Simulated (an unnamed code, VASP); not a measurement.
One calculation of SiC, two programs

The input INCAR:

```
ALGO = Normal ; EDIFF = 1E-6
ENCUT = 520 ; ISIF = 2
ISMEAR = 0 ; LASPH = True
LCHARG = True ; LELF = True
LREAL = False ; LVHAR = True
LWAVE = False ; NBANDS = 16
NELM = 80 ; PREC = Accurate
SIGMA = 0.05
```

KPOINTS

```
k-points
0
Gamma
  12 12 6
```

Contents of POSCAR:

```
SiC
1.0
    3.0759982064      0.0000000000      0.0000000000
   -1.5379991032      2.6638925888      0.0000000000
    0.0000000000      0.0000000000      5.0480000000
Si C
2 2
Direct
    0.3755647658      0.7511295316      0.0000000000
    0.6244352342      0.2488704684      0.5000000000
    0.2950173708      0.5900347417      0.3850000000
    0.7049826292      0.4099652583      0.8850000000
```

Input for the unnamed code:

```yaml
crystal:
  lattice:
    - [3.0759982064, 0.0, 0.0]
    - [-1.5379991032, 2.6638925888, 0.0]
    - [0.0, 0.0, 5.048]
  atoms:
    - { symbol: Si, position: [0.3755647658, 0.7511295316, 0.0] }
    - { symbol: Si, position: [0.6244352342, 0.2488704684, 0.5] }
    - { symbol: C, position: [0.2950173708, 0.5900347417, 0.385] }
    - { symbol: C, position: [0.7049826292, 0.4099652583, 0.885] }
basis:
  ecutwfc: 420
kpoints:
  mp_grid: { grid: [12, 12, 6] }
hamiltonian:
  xc: lda
scf:
  occupations: { method: gaussian, width: 0.05 }
output:
  forces: true
  stress: true
  eigenvalues: true
```

Change from the starting cell: mode 4 (262.2 1/cm) frozen in, largest displacement -0.225 Å.

Alike in both runs: task single point; functional LDA; k mesh 12 × 12 × 6; occupations gaussian, width 0.05 eV; no spin polarisation.

```csv
,VASP,unnamed code
version,VASP 6.6.1,unnamed code
potentials or method,"VASP PAW LDA potentials, release 64 (Si, C)","scalar-relativistic, plane waves, PAW"
plane-wave cutoff (eV),520,420
valence electrons in the cell,16,16
```

The unnamed code gave:

- gap on the k mesh at the Fermi level (eV): 1.58
- least direct gap on the mesh (eV): 3.75
- pressure (GPa): -4.8
- traceless stress, the component that is largest in VASP (GPa): 4.58
- rms of the force components (eV/Å): 0.836

Problem. Estimate VASP's values.

Solution. gap on the k mesh at the Fermi level (eV): 1.57; least direct gap on the mesh (eV): 3.75; pressure (GPa): -4.4; traceless stress, the component that is largest in VASP (GPa): 4.63; rms of the force components (eV/Å): 0.836.

LDA's correlation is that of Perdew and Zunger in VASP and of Perdew and Wang (1992) in the unnamed code. Atom by atom the forces differ by 0.001 eV/Å (rms over components).

Cost of the runs:

- unnamed code: 6.5 s of wall time on 2 threads of an Intel Xeon Platinum 8259CL (Skylake/Cascade Lake), started by `dft run input.yaml --threads 2 --pin off --max-ram 5120MiB --backend cpu --events-out ev --progress --plain --runs-dir out`.

Each time is that of a single run on a shared host, so it is rough. A run may also have computed things that aren't shown. The unnamed code was a development build. These times show the scale of the cost.
